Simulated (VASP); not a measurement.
A run of VASP 6.6.1 is set up as follows.

INCAR

```
SYSTEM = Ta2N
ALGO = Normal ; EDIFF = 1E-7
ENCUT = 520 ; GGA = PS
ISIF = 2 ; ISMEAR = -1
LASPH = .True. ; LCHARG = .False.
LREAL = .False. ; LWAVE = .False.
NBANDS = 20 ; NELM = 100
PREC = Accurate ; SIGMA = 0.05
```

File KPOINTS:

```
k-points
0
Gamma
  10 10 6
  0 0 0
```

Contents of POSCAR:

```
Ta2N
1.0
    3.0679439888      0.0000000000      0.0000000000
   -1.5339719944      2.6569174317      0.0000000000
    0.0000000000      0.0000000000      4.8233121844
Ta N
2 1
Direct
    0.3333333333      0.6666666667      0.2543941690
    0.6666666667      0.3333333333      0.7456058310
    0.0000000000      0.0000000000      0.0000000000
```

Potentials or basis: VASP PAW PBE potentials, release 64 (Ta_pv, N).

Launch:

```sh
$ cat potpaw_PBE.64/Ta_pv/POTCAR potpaw_PBE.64/N/POTCAR > POTCAR
$ mpirun -np 1 vasp_std > vasp.out
```

Problem. Estimate the band gap on the k mesh.

Solution. Zero (an odd number of electrons rules out a gap without spin polarisation).

Problem. Estimate the largest force.

Solution. 0.056 eV/Å.

Problem. Predict the pressure.

Solution. 2.6 GPa.

Forces on the atoms (eV/Å):
```
Ta   0.000  0.000  0.056
Ta   0.000  0.000 -0.056
N    0.000  0.000  0.000
```

Caveat: the PAW data sets were made with another functional, which shifts forces and pressure a little; spin-orbit coupling is left out, which moves the levels of the heavy elements.

Cost: the PBEsol single point behind this (3 atoms in its input) took 41 s of wall time on one MPI rank of Intel Xeon Platinum 8259CL (Skylake/Cascade Lake). The host was shared with other jobs.
